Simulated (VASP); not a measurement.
Input of a VASP 6.6.1 run:

INCAR

```
ALGO = Normal
EDIFF = 1E-7
EDIFFG = -0.04
ENCUT = 600
GGA = PE
IBRION = 2
ISIF = 4
ISMEAR = 0
LASPH = True
LCHARG = False
LREAL = False
LWAVE = False
NELM = 100
NSW = 60
PREC = Accurate
SIGMA = 0.05
```

KPOINTS

```
k-points
0
Gamma
  6 6 6
```

Contents of POSCAR:

```
Ra2BrN
1.0
    2.1766107296      1.2566667907      8.3170525678
   -2.1766107296      1.2566667907      8.3170525678
    0.0000000000     -2.5133335813      8.3170525678
Ra Br N
2 1 1
Direct
    0.2274121242      0.2274121242      0.2274121242
    0.7725878758      0.7725878758      0.7725878758
    0.0000000000      0.0000000000      0.0000000000
    0.5000000000      0.5000000000      0.5000000000
```

Potentials or basis: VASP PAW PBE potentials, release 64 (Ra_sv, Br, N).

Launch:

```sh
$ cat potpaw_PBE.64/Ra_sv/POTCAR potpaw_PBE.64/Br/POTCAR potpaw_PBE.64/N/POTCAR > POTCAR
$ mpirun -np 1 vasp_std > vasp.out
```

Problem. Predict the band gap on the k mesh.

Solution. 0.57 eV (least direct gap 1.19 eV).

Forces in eV/Å, atoms in the order of the input:
```
Ra   0.000  0.000 -0.018
Ra   0.000  0.000  0.018
Br   0.000  0.000  0.000
N    0.000  0.000  0.000
```

Caveat: spin-orbit coupling is left out, which moves the levels of the heavy elements. A k mesh can miss the band edges.

The PBE cell relaxation behind this (4 atoms in its input) took 18 min (wall time) on one MPI rank of Intel Xeon Platinum 8259CL (Skylake/Cascade Lake). The host was shared, so the time is rough.
